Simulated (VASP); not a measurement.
# YbRu3 (Pm-3m) in VASP: further runs

YbRu3 is run at these levels: PBE; tasks: single point.

Program: VASP 6.6.1. These are calculated values, not measurements. Logs are shortened: lines on timing, memory, paths and dates and some standing lists are left out, and cuts for length are marked.

### Step 1. The cell of the first run

Symmetry: Pm-3m, No. 221, cubic system. Conventional cell: a = 4.001 Å, b = 4.001 Å, c = 4.001 Å, α = 90.00°, β = 90.00°, γ = 90.00°. Yb (site symmetry m-3m) has 12 Ru at 2.83 Å within 3.7 Å. Ru (site symmetry 4/mmm) has 4 Yb at 2.83 Å and 8 Ru at 2.83 Å within 3.7 Å.

### Step 2. Single point, PBE

The input, INCAR:

```
PREC = Accurate
ENCUT = 520
EDIFF = 1E-6
ISMEAR = 0
SIGMA = 0.05
LREAL = False
LASPH = True
NELM = 100
ALGO = Normal
ISIF = 2
LWAVE = False
LCHARG = False
GGA = PE
NBANDS = 41
```

The input, KPOINTS:

```
regular mesh
0
Gamma
  8 8 8
```

The input, POSCAR:

```
YbRu3
1.0
    4.0014744057      0.0000000000      0.0000000000
    0.0000000000      4.0014744057      0.0000000000
    0.0000000000      0.0000000000      4.0014744057
Yb Ru
1 3
Direct
    0.0000000000      0.0000000000      0.0000000000
    0.0000000000      0.5000000000      0.5000000000
    0.5000000000      0.5000000000      0.0000000000
    0.5000000000      0.0000000000      0.5000000000
```

Potentials or basis: VASP PAW PBE potentials, release 64 (Yb, Ru_pv).

Run with:

```sh
> cat potpaw_PBE.64/Yb/POTCAR potpaw_PBE.64/Ru_pv/POTCAR > POTCAR
> mpirun -np 1 vasp_std > vasp.out
```

OUTCAR:

```text
PREC = Accurate
   ENCUT = 520
   EDIFF = 1E-6
   ISMEAR = 0
   LREAL = False
   LASPH = True
   NELM = 100
   ISIF = 2
   GGA = PE

 ion  position               nearest neighbor table
   1  0.000  0.000  0.000-   2 2.83   3 2.83   4 2.83   2 2.83   4 2.83   2 2.83   3 2.83   2 2.83
                             3 2.83   4 2.83   4 2.83   3 2.83
   2  0.000  0.500  0.500-   1 2.83   3 2.83   4 2.83   1 2.83   3 2.83   1 2.83   4 2.83   1 2.83
                             3 2.83   4 2.83   3 2.83   4 2.83
   3  0.500  0.500  0.000-   1 2.83   2 2.83   4 2.83   2 2.83   4 2.83   1 2.83   4 2.83   4 2.83
                             1 2.83   2 2.83   2 2.83   1 2.83
   4  0.500  0.000  0.500-   1 2.83   2 2.83   3 2.83   1 2.83   3 2.83   2 2.83   3 2.83   3 2.83
                             1 2.83   2 2.83   1 2.83   2 2.83

  LATTYP: Found a simple cubic cell.
 ALAT       =     4.0014744057

  Lattice vectors:

 A1 = (   4.0014744057,   0.0000000000,   0.0000000000)
 A2 = (   0.0000000000,   4.0014744057,   0.0000000000)
 A3 = (   0.0000000000,   0.0000000000,   4.0014744057)

Analysis of symmetry for initial positions (statically):
=====================================================================
 Subroutine PRICEL returns:
 Original cell was already a primitive cell.

 Routine SETGRP: Setting up the symmetry group for a
 simple cubic supercell.

 Subroutine GETGRP returns: Found 48 space group operations
 (whereof 48 operations were pure point group operations)
 out of a pool of 48 trial point group operations.

The static configuration has the point symmetry O_h .

Analysis of symmetry for dynamics (positions and initial velocities):
=====================================================================
 Subroutine PRICEL returns:
 Original cell was already a primitive cell.

 Routine SETGRP: Setting up the symmetry group for a
 simple cubic supercell.

 Subroutine GETGRP returns: Found 48 space group operations
 (whereof 48 operations were pure point group operations)
 out of a pool of 48 trial point group operations.

The dynamic configuration has the point symmetry O_h .

 Subroutine INISYM returns: Found 48 space group operations
 (whereof 48 operations are pure point group operations),
 and found     1 'primitive' translations

----------------------------------------------------------------------------------------

                                     Primitive cell

  volume of cell :      64.0708

  direct lattice vectors                    reciprocal lattice vectors
     4.001474406  0.000000000  0.000000000     0.249907884  0.000000000  0.000000000
     0.000000000  4.001474406  0.000000000     0.000000000  0.249907884  0.000000000
     0.000000000  0.000000000  4.001474406     0.000000000  0.000000000  0.249907884

  length of vectors
     4.001474406  4.001474406  4.001474406     0.249907884  0.249907884  0.249907884

  position of ions in fractional coordinates (direct lattice)
     0.000000000  0.000000000  0.000000000
     0.000000000  0.500000000  0.500000000
     0.500000000  0.500000000  0.000000000
     0.500000000  0.000000000  0.500000000

  ion indices of the primitive-cell ions
   primitive index   ion index
                 1           1
                 2           2
                 3           3
                 4           4

----------------------------------------------------------------------------------------

 KPOINTS: regular mesh

Automatic generation of k-mesh.
 Grid dimensions read from file:
 generate k-points for:    8    8    8

 Generating k-lattice:

  Cartesian coordinates                     Fractional coordinates (reciprocal lattice)
     0.031238485  0.000000000  0.000000000     0.125000000  0.000000000  0.000000000
     0.000000000  0.031238485  0.000000000     0.000000000  0.125000000  0.000000000
     0.000000000  0.000000000  0.031238485     0.000000000  0.000000000  0.125000000

  Length of vectors
     0.031238485  0.031238485  0.031238485

  Shift w.r.t. Gamma in fractional coordinates (k-lattice)
     0.000000000  0.000000000  0.000000000

 Subroutine IBZKPT returns following result:
 ===========================================

 Found     35 irreducible k-points:

 Following reciprocal coordinates:
            Coordinates               Weight
  0.000000  0.000000  0.000000      1.000000
  0.125000  0.000000  0.000000      6.000000
  0.250000  0.000000  0.000000      6.000000
  0.375000  0.000000  0.000000      6.000000
  0.500000  0.000000  0.000000      3.000000
  0.125000  0.125000  0.000000     12.000000
[... 16 lines left out ...]
  0.375000  0.375000  0.125000     24.000000
  0.500000  0.375000  0.125000     24.000000
 [... further k-points ...]
   k-points           NKPTS =     35   k-points in BZ     NKDIM =     35   number of bands    NBANDS=     41
   number of dos      NEDOS =    301   number of ions     NIONS =      4
   total plane-waves  NPLWV =  27000
   dimension x,y,z NGX =    30 NGY =   30 NGZ =   30
   dimension x,y,z NGXF=    60 NGYF=   60 NGZF=   60
   ions per type =               1   3
   NGX,Y,Z   is equivalent  to a cutoff of  12.46, 12.46, 12.46 a.u.
   NGXF,Y,Z  is equivalent  to a cutoff of  24.93, 24.93, 24.93 a.u.
 SYSTEM =  unknown system
   PREC   = accura    normal or accurate (medium, high low for compatibility)
   ISTART =      0    job   : 0-new  1-cont  2-samecut
   ICHARG =      2    charge: 1-file 2-atom 10-const
   ISPIN  =      1    spin polarized calculation?
   LNONCOLLINEAR =      F non collinear calculations
   LSORBIT =      F    spin-orbit coupling
   LASPH  =      T    aspherical Exc in radial PAW
   ENCUT  =  520.0 eV  38.22 Ry    6.18 a.u.   7.44  7.44  7.44*2*pi/ulx,y,z
   NELM   =    100;   NELMIN=  2; NELMDL= -5     # of ELM steps
   EDIFF  = 0.1E-05   stopping-criterion for ELM
   LREAL  =      F    real-space projection
   EDIFFG = 0.1E-04   stopping-criterion for IOM
   NSW    =      0    number of steps for IOM
   IBRION =     -1    ionic relax: 0-MD 1-quasi-New 2-CG
   NFREE  =      0    steps in history (QN), initial steepest desc. (CG)
   ISIF   =      2    stress and relaxation
   ISYM   =      2    0-nonsym 1-usesym 2-fastsym
   POTIM  = 0.5000    time-step for ionic-motion
   TEBEG  =    0.0;   TEEND  =   0.0 temperature during run
   PSTRESS=    0.0 pullay stress
   NELECT =      66.0000    total number of electrons
   NUPDOWN=      -1.0000    fix difference up-down
   EMIN   =  10.00;   EMAX   =-10.00  energy-range for DOS
   EFERMI =   0.00;   METHOD = LEGACY
   ISMEAR =     0;   SIGMA  =   0.05  broadening in eV -4-tet -1-fermi 0-gaus
   EFERMI_NEDOS =   21; number of points for ismear=-14 and -15
   IALGO  =     38    algorithm
   IMIX   =      4    mixing-type and parameters
     AMIX     =   0.40;   BMIX     =  1.00
     AMIX_MAG =   1.60;   BMIX_MAG =  1.00
  volume/ion in A,a.u.               =      16.02       108.09
  Fermi-wavevector in a.u.,A,eV,Ry     =   1.653368  3.124412 37.193220  2.733625
  Thomas-Fermi vector in A             =   2.741818
   LORBIT       =      0    0 simple, 1 ext, 2 COOP (PROOUT), +10 PAW based schemes
   GGA     = PE    functional components
   LHFCALC =     F    Hartree Fock is set to
   AEXX    =    0.0000 exact exchange contribution
   IVDW    =     0    specifies the selected vdW correction
   LEPSILON=     F    determine dielectric tensor
   LRPA    =     F    only Hartree local field effects (RPA)
 non-spin polarized calculation
 Gauss-broadening in eV      SIGMA  =   0.05
  energy-cutoff  :      520.00
  volume of cell :       64.07
 maximum number of plane-waves:      1751
 NGX is ok and might be reduce to    30
   NGX = 15   NGY = 15   NGZ = 15

 number of electron      66.0000035 magnetization

 Free energy of the ion-electron system (eV)
  ---------------------------------------------------
  ext. energy  EPLUGINS =         0.00000000
  ---------------------------------------------------
  free energy    TOTEN  =       -29.90582875 eV

  energy without entropy =      -29.89252672  energy(sigma->0) =      -29.89917773

 E-fermi :   8.5112     XC(G=0): -13.2513

 val. band max:        8.5081702494   @ k =   0.5000   0.5000   0.2500
 cond. band min:       8.5134419997   @ k =   0.5000   0.1250   0.1250
 fundamental gap:      0.0052717503
 Fermi energy:         8.5112089694

 k-point     1 :       0.0000    0.0000    0.0000
  band No.  band energies     occupation
      1     -42.4035      2.00000
      2     -33.9644      2.00000
      3     -33.9644      2.00000
      4     -33.9644      2.00000
      5     -33.6659      2.00000
      6     -33.6659      2.00000
[... 33 lines left out ...]
     40      14.5840      0.00000
     41      14.5840      0.00000

 k-point     2 :       0.1250    0.0000    0.0000
  band No.  band energies     occupation
      1     -42.4037      2.00000
      2     -33.9554      2.00000
      3     -33.9554      2.00000
      4     -33.9489      2.00000
      5     -33.6688      2.00000
      6     -33.6688      2.00000
[... 33 lines left out ...]
     40      14.4170      0.00000
     41      14.8826      0.00000

 k-point     3 :       0.2500    0.0000    0.0000
  band No.  band energies     occupation
      1     -42.4044      2.00000
      2     -33.9314      2.00000
      3     -33.9314      2.00000
      4     -33.9046      2.00000
      5     -33.6784      2.00000
      6     -33.6784      2.00000
[... 33 lines left out ...]
     40      14.0183      0.00000
     41      14.8356      0.00000

 k-point     4 :       0.3750    0.0000    0.0000
  band No.  band energies     occupation
      1     -42.4051      2.00000
      2     -33.9025      2.00000
      3     -33.9025      2.00000
      4     -33.8389      2.00000
      5     -33.6939      2.00000
      6     -33.6939      2.00000
[... 825 lines left out ...]
     40      13.0333      0.00000
     41      14.1746      0.00000

 k-point    23 :       0.3750    0.3750    0.1250
  band No.  band energies     occupation
      1     -42.4036      2.00000
      2     -33.9872      2.00000
      3     -33.8556      2.00000
      4     -33.7903      2.00000
      5     -33.7805      2.00000
      6     -33.7319      2.00000
[... 33 lines left out ...]
     40      13.3665      0.00000
     41      13.6185      0.00000

 k-point    24 :       0.5000    0.3750    0.1250
  band No.  band energies     occupation
      1     -42.4033      2.00000
      2     -33.9900      2.00000
      3     -33.8699      2.00000
      4     -33.7812      2.00000
      5     -33.7769      2.00000
      6     -33.7407      2.00000
[... 33 lines left out ...]
     40      13.2903      0.00000
     41      13.5837      0.00000

 [... further k-points ...]

------------------------ aborting loop because EDIFF is reached ----------------------------------------

  FORCE on cell =-STRESS in cart. coord.  units (eV):
  Direction    XX          YY          ZZ          XY          YZ          ZX
  --------------------------------------------------------------------------------------
  -------------------------------------------------------------------------------------
  Total        0.2209555      0.2209555      0.2209555     -0.0000000      0.0000000     -0.0000000
  in kB        5.5252914      5.5252914      5.5252914     -0.0000000      0.0000000     -0.0000000
  external PRESSURE =       5.5252914 kB  Pullay stress =       0.0000000 kB

 VOLUME and BASIS-vectors are now :
 -----------------------------------------------------------------------------
  energy-cutoff  :      520.00
  volume of cell :       64.07
      direct lattice vectors                 reciprocal lattice vectors
     4.001474406  0.000000000  0.000000000     0.249907884  0.000000000  0.000000000
     0.000000000  4.001474406  0.000000000     0.000000000  0.249907884  0.000000000
     0.000000000  0.000000000  4.001474406     0.000000000  0.000000000  0.249907884

 POSITION                                       TOTAL-FORCE (eV/Angst)
 -----------------------------------------------------------------------------------
      0.00000      0.00000      0.00000         0.000000      0.000000      0.000000
      0.00000      2.00074      2.00074         0.000000      0.000000      0.000000
      2.00074      2.00074      0.00000         0.000000      0.000000      0.000000
      2.00074      0.00000      2.00074         0.000000      0.000000      0.000000
 -----------------------------------------------------------------------------------
    total drift:                                0.000000      0.000000     -0.000000

  FREE ENERGIE OF THE ION-ELECTRON SYSTEM (eV)
  ---------------------------------------------------
  free  energy   TOTEN  =       -29.9058287509 eV

  energy  without entropy=      -29.8925267184  energy(sigma->0) =      -29.89917773
```

Run time: 2.3 min. Hardware: 1 thread of Intel Xeon Platinum 8559C (Emerald Rapids), shared host; peak memory 0.23 GiB.

What came out:

```
Free energy            : -29.9058 eV
Pressure               : 0.6 GPa
Band gap on the k mesh : zero (band 33 reaches 10.05 eV, above the bottom of band 34 at 8.14 eV)
```

Caveat: spin-orbit coupling is left out, which moves the levels of the heavy elements; without U or exact exchange the f levels are misplaced, which can close gaps and shift moments and volumes. Spin polarisation is off, so any magnetic state and its effect on volume and gap are missing.

### Step 3. Single point, PBE

The input, INCAR:

```
SYSTEM = YbRu3
PREC = Accurate
ENCUT = 520
EDIFF = 1E-7
ISMEAR = 0
SIGMA = 0.05
LREAL = .False.
LASPH = .True.
NELM = 100
ALGO = Normal
ISIF = 2
LWAVE = .False.
LCHARG = .False.
GGA = PE
NBANDS = 41
```

The input, KPOINTS:

```
regular mesh
0
Gamma
  8 8 8
  0 0 0
```

POSCAR is that of step 2.

Potentials or basis: VASP PAW PBE potentials, release 64 (Yb, Ru_pv).

Run with:

```sh
> cat potpaw_PBE.64/Yb/POTCAR potpaw_PBE.64/Ru_pv/POTCAR > POTCAR
> mpirun -np 1 vasp_std > vasp.out
```

Wall time 2.3 min (1 thread of Intel Xeon Platinum 8559C (Emerald Rapids), shared host); peak memory 0.23 GiB.

Results (log left out):

```yaml
Free_energy: -29.9058 eV
Pressure: 0.2 GPa
Band_gap_on_the_k_mesh: zero (band 33 reaches 10.05 eV, above the bottom of band 34 at 8.14 eV)
```

Levels at points of the mesh, in eV from the Fermi level:
| k point | band 31 | band 32 | band 33 | band 34 | band 35 | band 36 |
| --- | --- | --- | --- | --- | --- | --- |
| (0.00, 0.00, 0.00) | 0.54 | 0.54 | 1.54 | 1.99 | 1.99 | 1.99 |
| (0.50, 0.00, 0.00) | -0.60 | -0.21 | 0.03 | 0.03 | 0.10 | 0.82 |
| (0.50, 0.50, 0.00) | -0.61 | -0.61 | -0.31 | -0.31 | -0.05 | 0.02 |
| (0.50, 0.50, 0.50) | -0.57 | -0.57 | 1.07 | 1.59 | 1.59 | 1.59 |

Caveat: spin-orbit coupling is left out, which moves the levels of the heavy elements; without U or exact exchange the f levels are misplaced, which can close gaps and shift moments and volumes.
